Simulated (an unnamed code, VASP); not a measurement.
## One calculation of SiGe3, two programs

```
Si Ge
1.0
     2.96312    0.00000    0.00000
    -1.48156    2.56614    0.00000
     0.00000    0.00000    9.60694
Si Ge
1 3
Direct
  0.33333 0.66667 0.00000
  0.66667 0.33333 0.25000
  0.66667 0.33333 0.75000
  0.33333 0.66667 0.50000
```

Alike in both runs: task single point; functional PBE; k mesh 6 × 6 × 2; occupations gaussian, width 0.1 eV; no spin polarisation.

|  | VASP | unnamed code |
| --- | --- | --- |
| version | VASP 6.6.1 | unnamed code |
| potentials or method | VASP PAW PBE potentials, release 64 (Si, Ge_d) | scalar-relativistic, plane waves, PAW |
| plane-wave cutoff (eV) | 520 | 420 |
| valence electrons in the cell | 46 | 46 |

|  | VASP | unnamed code | unnamed code less VASP |
| --- | --- | --- | --- |
| gap on the k mesh at the Fermi level (eV) | none | none | - |
| pressure (GPa) | -0.7 | -0.7 | +0.03 |
| traceless stress, the component that is largest in VASP (GPa) | 0.47 | 0.48 | +0.008 |
| rms of the force components (eV/Å) | 0.162 | 0.161 | -0.0012 |

Atom by atom the forces differ by 0.001 eV/Å (rms over components). A gap of «none» marks a metal or a gap that the smearing closes. With one functional, cell and mesh, what is left measures potentials, basis and numerics.

The k mesh is coarse, so the values compare programs but aren't converged.

Time and hardware:

- unnamed code: 4 s of wall time on 1 thread of an Intel Xeon at 2.7 GHz, started by `dft run input.yaml --threads 1 --pin off --max-ram 2560MiB --backend cpu --events-out ev --progress --plain --runs-dir out`.

Each run was timed once on a shared host, so it is rough. A run may also have computed things that aren't shown. The unnamed code was a development build.
